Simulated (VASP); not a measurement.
# MgS (Fm-3m) in VASP: phonons with PBE+D3(BJ)

Aim: the phonons of MgS with PBE+D3(BJ).

Everything below comes from runs of VASP 6.6.1. Logs are shortened: lines on timing, memory, paths and dates and some standing lists are left out, and cuts for length are marked.

## 1. The cell of the first run

It takes space group Fm-3m (No. 225, cubic). The conventional cell has a = 5.203 Å, b = 5.203 Å, c = 5.203 Å, α = 90.00°, β = 90.00°, γ = 90.00°. Within 3.4 Å of Mg (site symmetry m-3m) lie 6 S at 2.60 Å. S (site symmetry m-3m) has 6 Mg at 2.60 Å within 3.4 Å.

## 2. Phonons, PBE+D3(BJ)

INCAR

```
SYSTEM = MgS
PREC = Accurate
ENCUT = 600
EDIFF = 1E-8
ISMEAR = 0
SIGMA = 0.01
LREAL = .FALSE.
LASPH = .TRUE.
NELM = 120
ALGO = Normal
ISIF = 2
LWAVE = .FALSE.
LCHARG = .FALSE.
GGA = PE
IVDW = 12
NBANDS = 11
IBRION = 6
NFREE = 2
POTIM = 0.015
NSW = 1
GGA_COMPAT = .FALSE.
```

KPOINTS

```
regular mesh
0
G
  6 6 6
  0 0 0
```

POSCAR

```
MgS
1.0
    0.0000000000      2.6016500000      2.6016500000
    2.6016500000      0.0000000000      2.6016500000
    2.6016500000      2.6016500000      0.0000000000
Mg S
1 1
Direct
    0.0000000000      0.0000000000      0.0000000000
    0.5000000000      0.5000000000      0.5000000000
```

Potentials or basis: VASP PAW PBE potentials, release 64 (Mg, S).

The run is started by

```sh
> cat potpaw_PBE.64/Mg/POTCAR potpaw_PBE.64/S/POTCAR > POTCAR
> mpirun -np 1 vasp_std > vasp.out
```

OUTCAR:

```text
SYSTEM = MgS
   PREC = Accurate
   ENCUT = 600
   EDIFF = 1E-8
   ISMEAR = 0
   LREAL = .FALSE.
   LASPH = .TRUE.
   NELM = 120
   ISIF = 2
   GGA = PE
   IVDW = 12
   IBRION = 6
   NFREE = 2
   POTIM = 0.015
   NSW = 1
 IVDW          = 12

 ion  position               nearest neighbor table
   1  0.000  0.000  0.000-   2 2.60   2 2.60   2 2.60   2 2.60   2 2.60   2 2.60
   2  0.500  0.500  0.500-   1 2.60   1 2.60   1 2.60   1 2.60   1 2.60   1 2.60

  LATTYP: Found a face centered cubic cell.
 ALAT       =     5.2033000000

  Lattice vectors:

 A1 = (   0.0000000000,   2.6016500000,   2.6016500000)
 A2 = (   2.6016500000,   0.0000000000,   2.6016500000)
 A3 = (   2.6016500000,   2.6016500000,   0.0000000000)

Analysis of symmetry for initial positions (statically):
=====================================================================
 Subroutine PRICEL returns:
 Original cell was already a primitive cell.

 Routine SETGRP: Setting up the symmetry group for a
 face centered cubic supercell.

 Subroutine GETGRP returns: Found 48 space group operations
 (whereof 48 operations were pure point group operations)
 out of a pool of 48 trial point group operations.

The static configuration has the point symmetry O_h .

Analysis of symmetry for dynamics (positions and initial velocities):
=====================================================================
 Subroutine PRICEL returns:
 Original cell was already a primitive cell.

 Routine SETGRP: Setting up the symmetry group for a
 face centered cubic supercell.

 Subroutine GETGRP returns: Found 48 space group operations
 (whereof 48 operations were pure point group operations)
 out of a pool of 48 trial point group operations.

The dynamic configuration has the point symmetry O_h .

 Subroutine INISYM returns: Found 48 space group operations
 (whereof 48 operations are pure point group operations),
 and found     1 'primitive' translations

----------------------------------------------------------------------------------------

                                     Primitive cell

  volume of cell :      35.2190

  direct lattice vectors                    reciprocal lattice vectors
     0.000000000  2.601650000  2.601650000    -0.192185728  0.192185728  0.192185728
     2.601650000  0.000000000  2.601650000     0.192185728 -0.192185728  0.192185728
     2.601650000  2.601650000  0.000000000     0.192185728  0.192185728 -0.192185728

  length of vectors
     3.679288715  3.679288715  3.679288715     0.332875446  0.332875446  0.332875446

  position of ions in fractional coordinates (direct lattice)
     0.000000000  0.000000000  0.000000000
     0.500000000  0.500000000  0.500000000

  ion indices of the primitive-cell ions
   primitive index   ion index
                 1           1
                 2           2

----------------------------------------------------------------------------------------

 KPOINTS: regular mesh

Automatic generation of k-mesh.
 Grid dimensions read from file:
 generate k-points for:    6    6    6

 Generating k-lattice:

  Cartesian coordinates                     Fractional coordinates (reciprocal lattice)
    -0.032030955  0.032030955  0.032030955     0.166666667  0.000000000  0.000000000
     0.032030955 -0.032030955  0.032030955     0.000000000  0.166666667  0.000000000
     0.032030955  0.032030955 -0.032030955     0.000000000  0.000000000  0.166666667

  Length of vectors
     0.055479241  0.055479241  0.055479241

  Shift w.r.t. Gamma in fractional coordinates (k-lattice)
     0.000000000  0.000000000  0.000000000

 Subroutine IBZKPT returns following result:
 ===========================================

 Found     16 irreducible k-points:

 Following reciprocal coordinates:
            Coordinates               Weight
  0.000000  0.000000  0.000000      1.000000
  0.166667  0.000000  0.000000      8.000000
  0.333333  0.000000  0.000000      8.000000
  0.500000  0.000000  0.000000      4.000000
  0.166667  0.166667  0.000000      6.000000
  0.333333  0.166667  0.000000     24.000000
[... 8 lines left out ...]
 -0.333333  0.333333  0.166667     24.000000
 -0.333333  0.500000  0.166667     12.000000
   k-points           NKPTS =     16   k-points in BZ     NKDIM =     16   number of bands    NBANDS=     11
   number of dos      NEDOS =    301   number of ions     NIONS =      2
   total plane-waves  NPLWV =  27000
   dimension x,y,z NGX =    30 NGY =   30 NGZ =   30
   dimension x,y,z NGXF=    60 NGYF=   60 NGZF=   60
   ions per type =               1   1
   NGX,Y,Z   is equivalent  to a cutoff of  13.56, 13.56, 13.56 a.u.
   NGXF,Y,Z  is equivalent  to a cutoff of  27.11, 27.11, 27.11 a.u.
 SYSTEM =  MgS
   PREC   = accura    normal or accurate (medium, high low for compatibility)
   ISTART =      0    job   : 0-new  1-cont  2-samecut
   ICHARG =      2    charge: 1-file 2-atom 10-const
   ISPIN  =      1    spin polarized calculation?
   LNONCOLLINEAR =      F non collinear calculations
   LSORBIT =      F    spin-orbit coupling
   LASPH  =      T    aspherical Exc in radial PAW
   ENCUT  =  600.0 eV  44.10 Ry    6.64 a.u.   7.35  7.35  7.35*2*pi/ulx,y,z
   NELM   =    120;   NELMIN=  2; NELMDL= -5     # of ELM steps
   EDIFF  = 0.1E-07   stopping-criterion for ELM
   LREAL  =      F    real-space projection
   EDIFFG = 0.1E-06   stopping-criterion for IOM
   NSW    =     61    number of steps for IOM
   IBRION =      6    ionic relax: 0-MD 1-quasi-New 2-CG
   NFREE  =      2    steps in history (QN), initial steepest desc. (CG)
   ISIF   =      2    stress and relaxation
   ISYM   =      2    0-nonsym 1-usesym 2-fastsym
   POTIM  = 0.0150    time-step for ionic-motion
   TEBEG  =    0.0;   TEEND  =   0.0 temperature during run
   PSTRESS=    0.0 pullay stress
   NELECT =       8.0000    total number of electrons
   NUPDOWN=      -1.0000    fix difference up-down
   EMIN   =  10.00;   EMAX   =-10.00  energy-range for DOS
   EFERMI =   0.00;   METHOD = LEGACY
   ISMEAR =     0;   SIGMA  =   0.01  broadening in eV -4-tet -1-fermi 0-gaus
   EFERMI_NEDOS =   21; number of points for ismear=-14 and -15
   IALGO  =     38    algorithm
   IMIX   =      4    mixing-type and parameters
     AMIX     =   0.40;   BMIX     =  1.00
     AMIX_MAG =   1.60;   BMIX_MAG =  1.00
  volume/ion in A,a.u.               =      17.61       118.83
  Fermi-wavevector in a.u.,A,eV,Ry     =   0.998878  1.887606 13.575323  0.997758
  Thomas-Fermi vector in A             =   2.131131
   LORBIT       =      0    0 simple, 1 ext, 2 COOP (PROOUT), +10 PAW based schemes
   GGA     = PE    functional components
   LHFCALC =     F    Hartree Fock is set to
   AEXX    =    0.0000 exact exchange contribution
   IVDW    =    12    specifies the selected vdW correction
   LEPSILON=     F    determine dielectric tensor
   LRPA    =     F    only Hartree local field effects (RPA)
 finite differences with symmetry
 non-spin polarized calculation
 Gauss-broadening in eV      SIGMA  =   0.01
  energy-cutoff  :      600.00
  volume of cell :       35.22
 maximum number of plane-waves:      1211
 NGX is ok and might be reduce to    30

--------------------------------------- Ionic step        1  -------------------------------------------

 number of electron       7.9999999 magnetization

 Free energy of the ion-electron system (eV)
  ---------------------------------------------------
  ext. energy  EPLUGINS =         0.00000000
  ---------------------------------------------------
  free energy    TOTEN  =        -8.49958066 eV

  energy without entropy =       -8.49958066  energy(sigma->0) =       -8.49958066

------------------------ aborting loop because EDIFF is reached ----------------------------------------

 Edisp (eV)   -0.71090

 E8    (eV) :    -0.2862
[... 151 lines left out ...]
--------------------------------------- Ionic step        5  -------------------------------------------

 number of electron       7.9999999 magnetization

 Free energy of the ion-electron system (eV)
  ---------------------------------------------------
  ext. energy  EPLUGINS =         0.00000000
  ---------------------------------------------------
  free energy    TOTEN  =        -8.49926727 eV

  energy without entropy =       -8.49926727  energy(sigma->0) =       -8.49926727

 E-fermi :   3.8010     XC(G=0):  -9.6875

 val. band max:        3.7272479784   @ k =   0.0000   0.0000   0.0000
 cond. band min:       6.5007869782   @ k =   0.5000   0.5000   0.0000
 fundamental gap:      2.7735389998
 Fermi energy:         3.8010281088

 k-point     1 :       0.0000    0.0000    0.0000
  band No.  band energies     occupation
      1      -8.9395      2.00000
      2       3.7269      2.00000
      3       3.7272      2.00000
      4       3.7272      2.00000
      5       7.4367      0.00000
      6      11.6802      0.00000
      7      11.6802      0.00000
      8      11.6805      0.00000
      9      14.0755      0.00000
     10      14.0761      0.00000
     11      16.2642      0.00000
[... 309 lines left out ...]
 k-point    24 :       0.0000   -0.3333    0.3333
  band No.  band energies     occupation
      1      -7.3316      2.00000
      2       0.1013      2.00000
      3       0.4083      2.00000
      4       2.5904      2.00000
      5       8.1565      0.00000
      6      11.4457      0.00000
      7      12.6342      0.00000
      8      12.9766      0.00000
      9      15.4556      0.00000
     10      16.1780      0.00000
     11      20.4228      0.00000

 [... further k-points ...]

------------------------ aborting loop because EDIFF is reached ----------------------------------------

 Edisp (eV)   -0.71090

 E8    (eV) :    -0.2862
[... 25 lines left out ...]
  FREE ENERGIE OF THE ION-ELECTRON SYSTEM (eV)
  ---------------------------------------------------
  free  energy   TOTEN  =        -9.2101637702 eV

  energy  without entropy=       -9.2101637702  energy(sigma->0) =       -9.21016377

 INTERNAL STRAIN TENSORS FROM DISPLACED ATOMS
 ============================================

 INTERNAL STRAIN TENSOR FOR ION    1 for displacements in x,y,z  (eV/Angst):
          X           Y           Z          XY          YZ          ZX
  --------------------------------------------------------------------------------
  x     0.00000     0.00000     0.00000     0.00000     0.00000     0.00000
  y     0.00000     0.00000     0.00000     0.00000     0.00000     0.00000
  z     0.00000     0.00000     0.00000     0.00000     0.00000     0.00000

 INTERNAL STRAIN TENSOR FOR ION    2 for displacements in x,y,z  (eV/Angst):
          X           Y           Z          XY          YZ          ZX
  --------------------------------------------------------------------------------
  x     0.00000     0.00000     0.00000     0.00000     0.00000     0.00000
  y     0.00000     0.00000     0.00000     0.00000     0.00000     0.00000
  z     0.00000     0.00000     0.00000     0.00000     0.00000     0.00000

 Eigenvectors and eigenvalues of the dynamical matrix
 ----------------------------------------------------

   1 f  =    7.008441 THz    44.035331 2PiTHz  233.776415 cm-1    28.984568 meV
             X         Y         Z           dx          dy          dz
      0.000000  0.000000  0.000000     0.191799    0.729428    0.000000
      2.601650  2.601650  2.601650    -0.166978   -0.635033   -0.000000
[... 21 lines left out ...]
   6 f/i=    0.000091 THz     0.000573 2PiTHz    0.003041 cm-1     0.000377 meV
             X         Y         Z           dx          dy          dz
      0.000000  0.000000  0.000000     0.656160   -0.023977   -0.005317
      2.601650  2.601650  2.601650     0.753695   -0.027541   -0.006108

 ELASTIC MODULI CONTR FROM IONIC RELAXATION (kBar)
 Direction    XX          YY          ZZ          XY          YZ          ZX
 --------------------------------------------------------------------------------
 XX           0.0000      0.0000      0.0000      0.0000      0.0000      0.0000
 YY           0.0000      0.0000      0.0000      0.0000      0.0000      0.0000
 ZZ           0.0000      0.0000      0.0000      0.0000      0.0000      0.0000
 XY           0.0000      0.0000      0.0000      0.0000      0.0000      0.0000
 YZ           0.0000      0.0000      0.0000      0.0000      0.0000      0.0000
 ZX           0.0000      0.0000      0.0000      0.0000      0.0000      0.0000
 --------------------------------------------------------------------------------
```

Wall time 36 s (1 thread of Intel Xeon 8481C, shared host); peak memory 0.19 GiB.

Results:

| Property | Result |
| --- | --- |
| Highest phonon frequency at Γ, LO-TO splitting left out | 234 cm⁻¹ |
| Dispersion energy per atom | -0.355 eV |

Phonon frequencies in cm⁻¹ (negative: imaginary):
```tsv
q point	frequencies
(0.000, 0.000, 0.000)	0 0 0 234 234 234
```

Caveat: the cell stands under pressure or tension, which shifts response properties; three body term missing.
